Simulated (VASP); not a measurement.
# InSb2As3 (P-62m) in VASP: single point with PBE

Aim: the single point of InSb2As3 with PBE.

Everything below comes from runs of VASP 6.6.1. Logs are shortened: lines on timing, memory, paths and dates and some standing lists are left out, and cuts for length are marked.

### 1 The cell of the first run

Symmetry: P-62m, No. 189, hexagonal system. The conventional cell has a = 5.855 Å, b = 5.855 Å, c = 4.958 Å, α = 90.00°, β = 90.00°, γ = 120.00°. In (site symmetry -62m) has 6 As at 2.92 Å and 6 Sb at 3.38 Å within 3.8 Å. Sb (site symmetry -6) has 12 As at 3.30 to 4.47 Å and 3 In at 3.38 Å and 3 Sb at 3.38 Å within 4.5 Å. As (site symmetry m2m) has 2 As at 2.67 Å and 2 In at 2.92 Å and 4 Sb at 3.30 Å within 3.5 Å.

The cell was generated, and may not be a known phase.

### 2 Single point, PBE

File INCAR:

```
SYSTEM = InSb2As3
PREC     = Accurate       ! precision mode
ENCUT    = 500            ! plane-wave cutoff, eV
EDIFF    = 1E-6           ! SCF threshold, eV
ISMEAR   = 0              ! smearing method
SIGMA    = 0.2            ! smearing width, eV
LREAL    = .FALSE.        ! projectors in reciprocal space
LASPH    = .TRUE.         ! aspherical terms in the spheres
NELM     = 120            ! most SCF steps
ALGO     = Normal         ! electronic algorithm
ISIF     = 2              ! what is computed and relaxed
LWAVE    = .FALSE.        ! write WAVECAR
LCHARG   = .FALSE.        ! write CHGCAR
GGA      = PE             ! functional
NBANDS   = 28             ! bands
GGA_COMPAT= .FALSE.
```

File KPOINTS:

```
Automatic mesh
0
G
  4 4 2
  0 0 0
```

File POSCAR:

```
InSb2As3
1.0
    5.8546152882      0.0000000000      0.0000000000
   -2.9273076441      5.0702455690      0.0000000000
    0.0000000000      0.0000000000      4.9580108509
In Sb As
1 2 3
Direct
    0.0000000000      0.0000000000      0.0000000000
    0.3333333333      0.6666666667      0.0000000000
    0.6666666667      0.3333333333      0.0000000000
    0.2635020071      0.0000000000      0.5000000000
    0.0000000000      0.2635020071      0.5000000000
    0.7364979929      0.7364979929      0.5000000000
```

Potentials or basis: VASP PAW PBE potentials, release 64 (In_d, Sb, As).

Command:

```sh
$ cat potpaw_PBE.64/In_d/POTCAR potpaw_PBE.64/Sb/POTCAR potpaw_PBE.64/As/POTCAR > POTCAR
$ mpirun -np 1 vasp_std > vasp.out
```

OUTCAR:

```text
SYSTEM = InSb2As3
   PREC = Accurate
   ENCUT = 500
   EDIFF = 1E-6
   ISMEAR = 0
   LREAL = .FALSE.
   LASPH = .TRUE.
   NELM = 120
   ISIF = 2
   GGA = PE

 ion  position               nearest neighbor table
   1  0.000  0.000  0.000-   4 2.92   4 2.92   6 2.92   5 2.92   5 2.92   6 2.92   2 3.38   3 3.38
                             3 3.38   2 3.38   3 3.38   2 3.38
   2  0.333  0.667  0.000-   4 3.30   4 3.30   5 3.30   5 3.30   6 3.30   6 3.30   1 3.38   3 3.38
                             3 3.38   1 3.38   1 3.38   3 3.38
   3  0.667  0.333  0.000-   5 3.30   5 3.30   4 3.30   4 3.30   6 3.30   6 3.30   2 3.38   1 3.38
                             2 3.38   1 3.38   1 3.38   2 3.38
   4  0.264  0.000  0.500-   5 2.67   6 2.67   1 2.92   1 2.92   2 3.30   2 3.30   3 3.30   3 3.30

   5  0.000  0.264  0.500-   4 2.67   6 2.67   1 2.92   1 2.92   3 3.30   3 3.30   2 3.30   2 3.30

   6  0.736  0.736  0.500-   4 2.67   5 2.67   1 2.92   1 2.92   2 3.30   2 3.30   3 3.30   3 3.30

  LATTYP: Found a hexagonal cell.
 ALAT       =     5.8546152882
 C/A-ratio  =     0.8468551061

  Lattice vectors:

 A1 = (   5.8546152882,   0.0000000000,   0.0000000000)
 A2 = (  -2.9273076441,   5.0702455690,   0.0000000000)
 A3 = (   0.0000000000,   0.0000000000,   4.9580108509)

Analysis of symmetry for initial positions (statically):
=====================================================================
 Subroutine PRICEL returns:
 Original cell was already a primitive cell.

 Routine SETGRP: Setting up the symmetry group for a
 hexagonal supercell.

 Subroutine GETGRP returns: Found 12 space group operations
 (whereof 12 operations were pure point group operations)
 out of a pool of 24 trial point group operations.

The static configuration has the point symmetry D_3h.

Analysis of symmetry for dynamics (positions and initial velocities):
=====================================================================
 Subroutine PRICEL returns:
 Original cell was already a primitive cell.

 Routine SETGRP: Setting up the symmetry group for a
 hexagonal supercell.

 Subroutine GETGRP returns: Found 12 space group operations
 (whereof 12 operations were pure point group operations)
 out of a pool of 24 trial point group operations.

The dynamic configuration has the point symmetry D_3h.

 Subroutine INISYM returns: Found 12 space group operations
 (whereof 12 operations are pure point group operations),
 and found     1 'primitive' translations

----------------------------------------------------------------------------------------

                                     Primitive cell

  volume of cell :     147.1753

  direct lattice vectors                    reciprocal lattice vectors
     5.854615288  0.000000000  0.000000000     0.170805416  0.098614553  0.000000000
    -2.927307644  5.070245569  0.000000000     0.000000000  0.197229106  0.000000000
     0.000000000  0.000000000  4.958010851     0.000000000  0.000000000  0.201693790

  length of vectors
     5.854615288  5.854615288  4.958010851     0.197229106  0.197229106  0.201693790

  position of ions in fractional coordinates (direct lattice)
     0.000000000  0.000000000  0.000000000
     0.333333333  0.666666667  0.000000000
     0.666666667  0.333333333  0.000000000
     0.263502007  0.000000000  0.500000000
     0.000000000  0.263502007  0.500000000
     0.736497993  0.736497993  0.500000000

  ion indices of the primitive-cell ions
   primitive index   ion index
                 1           1
                 2           2
                 3           3
                 4           4
                 5           5
                 6           6

----------------------------------------------------------------------------------------

 KPOINTS: Automatic mesh

Automatic generation of k-mesh.
 Grid dimensions read from file:
 generate k-points for:    4    4    2

 Generating k-lattice:

  Cartesian coordinates                     Fractional coordinates (reciprocal lattice)
     0.042701354  0.024653638  0.000000000     0.250000000  0.000000000  0.000000000
     0.000000000  0.049307276  0.000000000     0.000000000  0.250000000  0.000000000
     0.000000000  0.000000000  0.100846895     0.000000000  0.000000000  0.500000000

  Length of vectors
     0.049307276  0.049307276  0.100846895

  Shift w.r.t. Gamma in fractional coordinates (k-lattice)
     0.000000000  0.000000000  0.000000000

 Subroutine IBZKPT returns following result:
 ===========================================

 Found      8 irreducible k-points:

 Following reciprocal coordinates:
            Coordinates               Weight
  0.000000  0.000000  0.000000      1.000000
  0.250000  0.000000  0.000000      6.000000
  0.500000  0.000000  0.000000      3.000000
  0.250000  0.250000  0.000000      6.000000
  0.000000  0.000000  0.500000      1.000000
  0.250000  0.000000  0.500000      6.000000
  0.500000  0.000000  0.500000      3.000000
  0.250000  0.250000  0.500000      6.000000
   k-points           NKPTS =      8   k-points in BZ     NKDIM =      8   number of bands    NBANDS=     28
   number of dos      NEDOS =    301   number of ions     NIONS =      6
   total plane-waves  NPLWV =  82944
   dimension x,y,z NGX =    48 NGY =   48 NGZ =   36
   dimension x,y,z NGXF=    96 NGYF=   96 NGZF=   72
   ions per type =               1   2   3
   NGX,Y,Z   is equivalent  to a cutoff of  13.63, 13.63, 12.07 a.u.
   NGXF,Y,Z  is equivalent  to a cutoff of  27.26, 27.26, 24.14 a.u.
 SYSTEM =  InSb2As3
   PREC   = accura    normal or accurate (medium, high low for compatibility)
   ISTART =      0    job   : 0-new  1-cont  2-samecut
   ICHARG =      2    charge: 1-file 2-atom 10-const
   ISPIN  =      1    spin polarized calculation?
   LNONCOLLINEAR =      F non collinear calculations
   LSORBIT =      F    spin-orbit coupling
   LASPH  =      T    aspherical Exc in radial PAW
   ENCUT  =  500.0 eV  36.75 Ry    6.06 a.u.  10.67 10.67  9.04*2*pi/ulx,y,z
   NELM   =    120;   NELMIN=  2; NELMDL= -5     # of ELM steps
   EDIFF  = 0.1E-05   stopping-criterion for ELM
   LREAL  =      F    real-space projection
[... 7 lines left out ...]
   TEBEG  =    0.0;   TEEND  =   0.0 temperature during run
   PSTRESS=    0.0 pullay stress
   NELECT =      38.0000    total number of electrons
   NUPDOWN=      -1.0000    fix difference up-down
   EMIN   =  10.00;   EMAX   =-10.00  energy-range for DOS
   EFERMI =   0.00;   METHOD = LEGACY
   ISMEAR =     0;   SIGMA  =   0.20  broadening in eV -4-tet -1-fermi 0-gaus
   EFERMI_NEDOS =   21; number of points for ismear=-14 and -15
   IALGO  =     38    algorithm
   IMIX   =      4    mixing-type and parameters
     AMIX     =   0.40;   BMIX     =  1.00
     AMIX_MAG =   1.60;   BMIX_MAG =  1.00
  volume/ion in A,a.u.               =      24.53       165.53
  Fermi-wavevector in a.u.,A,eV,Ry     =   1.042456  1.969956 14.785650  1.086715
  Thomas-Fermi vector in A             =   2.177122
   LORBIT       =      0    0 simple, 1 ext, 2 COOP (PROOUT), +10 PAW based schemes
   GGA     = PE    functional components
   LHFCALC =     F    Hartree Fock is set to
   AEXX    =    0.0000 exact exchange contribution
   IVDW    =     0    specifies the selected vdW correction
   LEPSILON=     F    determine dielectric tensor
   LRPA    =     F    only Hartree local field effects (RPA)
 non-spin polarized calculation
 Gauss-broadening in eV      SIGMA  =   0.20
  energy-cutoff  :      500.00
  volume of cell :      147.18
 maximum number of plane-waves:      3749
 NGX is ok and might be reduce to    48

 number of electron      37.9999994 magnetization

 Free energy of the ion-electron system (eV)
  ---------------------------------------------------
  ext. energy  EPLUGINS =         0.00000000
  ---------------------------------------------------
  free energy    TOTEN  =       -23.37136007 eV

  energy without entropy =      -23.31086046  energy(sigma->0) =      -23.34111027

 E-fermi :   6.7385     XC(G=0): -10.0759

 val. band max:        6.7131409533   @ k =   0.2500   0.0000   0.5000
 cond. band min:       6.8097075879   @ k =   0.2500   0.2500   0.0000
 fundamental gap:      0.0965666345
 Fermi energy:         6.7384790121

 k-point     1 :       0.0000    0.0000    0.0000
  band No.  band energies     occupation
      1      -8.3304      2.00000
      2      -8.1165      2.00000
      3      -8.1165      2.00000
      4      -8.0793      2.00000
      5      -8.0793      2.00000
      6      -6.8745      2.00000
[... 20 lines left out ...]
     27      11.3950      0.00000
     28      11.3950      0.00000

 k-point     2 :       0.2500    0.0000    0.0000
  band No.  band energies     occupation
      1      -8.3225      2.00000
      2      -8.1175      2.00000
      3      -8.1167      2.00000
      4      -8.0826      2.00000
      5      -8.0763      2.00000
      6      -6.6372      2.00000
[... 20 lines left out ...]
     27      11.4487      0.00000
     28      12.2049      0.00000

 k-point     3 :       0.5000    0.0000    0.0000
  band No.  band energies     occupation
      1      -8.3152      2.00000
      2      -8.1185      2.00000
      3      -8.1169      2.00000
      4      -8.0862      2.00000
      5      -8.0733      2.00000
      6      -6.2655      2.00000
[... 20 lines left out ...]
     27      11.0823      0.00000
     28      11.7558      0.00000

 k-point     4 :       0.2500    0.2500    0.0000
  band No.  band energies     occupation
      1      -8.3153      2.00000
      2      -8.1181      2.00000
      3      -8.1173      2.00000
      4      -8.0829      2.00000
      5      -8.0767      2.00000
      6      -6.2887      2.00000
[... 20 lines left out ...]
     27      11.2558      0.00000
     28      11.8799      0.00000

 k-point     5 :       0.0000    0.0000    0.5000
  band No.  band energies     occupation
      1      -8.1529      2.00000
      2      -8.1529      2.00000
      3      -8.1436      2.00000
      4      -8.0757      2.00000
      5      -8.0757      2.00000
      6      -6.5078      2.00000
[... 20 lines left out ...]
     27      11.7286      0.00000
     28      13.1729      0.00000

 k-point     6 :       0.2500    0.0000    0.5000
  band No.  band energies     occupation
      1      -8.1572      2.00000
      2      -8.1537      2.00000
      3      -8.1409      2.00000
      4      -8.0785      2.00000
      5      -8.0730      2.00000
      6      -6.3541      2.00000
[... 20 lines left out ...]
     27      11.6339      0.00000
     28      11.6549      0.00000

 k-point     7 :       0.5000    0.0000    0.5000
  band No.  band energies     occupation
      1      -8.1611      2.00000
      2      -8.1545      2.00000
      3      -8.1384      2.00000
      4      -8.0812      2.00000
      5      -8.0703      2.00000
      6      -6.1667      2.00000
[... 20 lines left out ...]
     27      10.7499      0.00000
     28      10.9343      0.00000

 k-point     8 :       0.2500    0.2500    0.5000
  band No.  band energies     occupation
      1      -8.1595      2.00000
      2      -8.1561      2.00000
      3      -8.1383      2.00000
      4      -8.0787      2.00000
      5      -8.0731      2.00000
      6      -6.1699      2.00000
[... 20 lines left out ...]
     27      11.0423      0.00000
     28      11.1221      0.00000

------------------------ aborting loop because EDIFF is reached ----------------------------------------

  FORCE on cell =-STRESS in cart. coord.  units (eV):
  Direction    XX          YY          ZZ          XY          YZ          ZX
  --------------------------------------------------------------------------------------
  -------------------------------------------------------------------------------------
  Total        0.1097372      0.1097372     -0.0726008      0.0000000      0.0000000      0.0000000
  in kB        1.1946192      1.1946192     -0.7903457      0.0000000      0.0000000      0.0000000
  external PRESSURE =       0.5329642 kB  Pullay stress =       0.0000000 kB

 VOLUME and BASIS-vectors are now :
 -----------------------------------------------------------------------------
  energy-cutoff  :      500.00
  volume of cell :      147.18
      direct lattice vectors                 reciprocal lattice vectors
     5.854615288  0.000000000  0.000000000     0.170805416  0.098614553  0.000000000
    -2.927307644  5.070245569  0.000000000     0.000000000  0.197229106  0.000000000
     0.000000000  0.000000000  4.958010851     0.000000000  0.000000000  0.201693790

 POSITION                                       TOTAL-FORCE (eV/Angst)
 -----------------------------------------------------------------------------------
      0.00000      0.00000      0.00000         0.000000     -0.000000      0.000000
     -0.00000      3.38016      0.00000         0.000000     -0.000000      0.000000
      2.92731      1.69008      0.00000         0.000000     -0.000000      0.000000
      1.54270      0.00000      2.47901         0.034192     -0.000000      0.000000
     -0.77135      1.33602      2.47901        -0.017096      0.029612      0.000000
      2.15596      3.73423      2.47901        -0.017096     -0.029612      0.000000
 -----------------------------------------------------------------------------------
    total drift:                                0.000000      0.000000      0.000000

  FREE ENERGIE OF THE ION-ELECTRON SYSTEM (eV)
  ---------------------------------------------------
  free  energy   TOTEN  =       -23.3713600696 eV

  energy  without entropy=      -23.3108604616  energy(sigma->0) =      -23.34111027
```

Wall time 32 s (1 thread of Intel Xeon 8481C, shared host); peak memory 0.28 GiB.

Results:

```yaml
Free_energy: -23.3714 eV
Pressure: 0.1 GPa
Largest_force: 0.034 eV/Å
Band_gap_on_the_k_mesh: zero (bands 19 and 20 overlap by 0.79 eV)
```

Forces in eV/Å, atoms in the order of the input:
```
In   0.000  0.000  0.000
Sb   0.000  0.000  0.000
Sb   0.000  0.000  0.000
As   0.034  0.000  0.000
As  -0.017  0.030  0.000
As  -0.017 -0.030  0.000
```

Caveat: the k points lie up to 0.63 Å⁻¹ apart, too coarse for converged energies and pressures of a metal; semilocal functionals underestimate gaps, and a narrow one can read as zero; spin-orbit coupling is left out, which moves the levels of the heavy elements.

The gap in the log of VASP goes by the Fermi energy; the results here count the filled bands.